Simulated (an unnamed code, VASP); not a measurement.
**Ga3Se: VASP beside the unnamed code**

The input INCAR:

```
PREC = Accurate
ENCUT = 600
EDIFF = 1E-6
ISMEAR = 0
SIGMA = 0.1
LREAL = F
LASPH = T
NELM = 100
ALGO = Normal
ISIF = 3
LWAVE = F
LCHARG = F
GGA = PE
IBRION = 2
NSW = 90
EDIFFG = -0.04
```

The input KPOINTS:

```
Automatic mesh
0
Gamma
  3 3 4
```

POSCAR

```
Ga3Se
1.0
    5.7810197700      0.0000000000      0.0000000000
   -2.8905098800      5.0065099800      0.0000000000
    0.0000000000      0.0000000000      5.9802613500
Ga Se
6 2
Direct
    0.6430399900      0.6430399900      0.7780709900
    0.3569600100      0.3569600100      0.2219290100
    0.0000000000      0.3569600100      0.7780709900
    0.3569600100      0.0000000000      0.7780709900
    0.6430399900      0.0000000000      0.2219290100
    0.0000000000      0.6430399900      0.2219290100
    0.6666666700      0.3333333300      0.0000000000
    0.3333333300      0.6666666700      0.0000000000
```

Input for the unnamed code:

```yaml
crystal:
  lattice:
    - [5.78101977, 0.0, 0.0]
    - [-2.89050988, 5.00650998, 0.0]
    - [0.0, 0.0, 5.98026135]
  atoms:
    - { symbol: Ga, position: [0.64303999, 0.64303999, 0.77807099] }
    - { symbol: Ga, position: [0.35696001, 0.35696001, 0.22192901] }
    - { symbol: Ga, position: [0.0, 0.35696001, 0.77807099] }
    - { symbol: Ga, position: [0.35696001, 0.0, 0.77807099] }
    - { symbol: Ga, position: [0.64303999, 0.0, 0.22192901] }
    - { symbol: Ga, position: [0.0, 0.64303999, 0.22192901] }
    - { symbol: Se, position: [0.66666667, 0.33333333, 0.0] }
    - { symbol: Se, position: [0.33333333, 0.66666667, 0.0] }
basis:
  ecutwfc: 420
kpoints:
  mp_grid: { grid: [3, 3, 4] }
hamiltonian:
  xc: pbe
scf:
  occupations: { method: gaussian, width: 0.1 }
  lower_state_search: "off"
output:
  forces: true
  stress: true
  eigenvalues: true
relax:
  adjacent_minimum: "off"
  f_tol: 0.04
  max_steps: 70
  cell: { stress_tol: 0.4 }
```

Change from the starting cell: species swapped into the TiCl3 type (P-31m, No. 162).

Alike in both runs: task relaxation of cell and atoms; functional PBE; k mesh 3 × 3 × 4; occupations gaussian, width 0.1 eV; no spin polarisation.

```csv
,VASP,unnamed code
version,VASP 6.6.1,unnamed code
potentials or method,"VASP PAW PBE potentials, release 64 (Ga_d, Se)","scalar-relativistic, plane waves, PAW"
plane-wave cutoff (eV),600,420
valence electrons in the cell,90,110
```

```csv
,VASP,unnamed code,unnamed code less VASP
"gap on the k mesh at the Fermi level, each at its own relaxed structure (eV)",none,none,-
relaxed volume (Å³/atom),22.34,22.47,+0.125
relaxed length of the cell vector where the two differ most in proportion (Å),6.144,6.158,+0.0141
```

A gap of «none» marks a metal or a gap that the smearing closes. VASP's potentials hold 90 valence electrons a cell and the unnamed code's 110, so a difference there can come from the potentials and not from the codes.

The k mesh is coarse, so the values compare programs but aren't converged.

How long it took:

- unnamed code: 40 s of wall time on 1 thread of an Intel Xeon 6975P-C (Granite Rapids), started by `dft run input.yaml --threads 1 --pin off --max-ram 2560MiB --backend cpu --events-out ev --progress --plain --runs-dir out`.

Each run was timed once on a shared host, so it is rough. The unnamed code's time covers its whole relaxation, of 9 steps. The unnamed code was a development build.
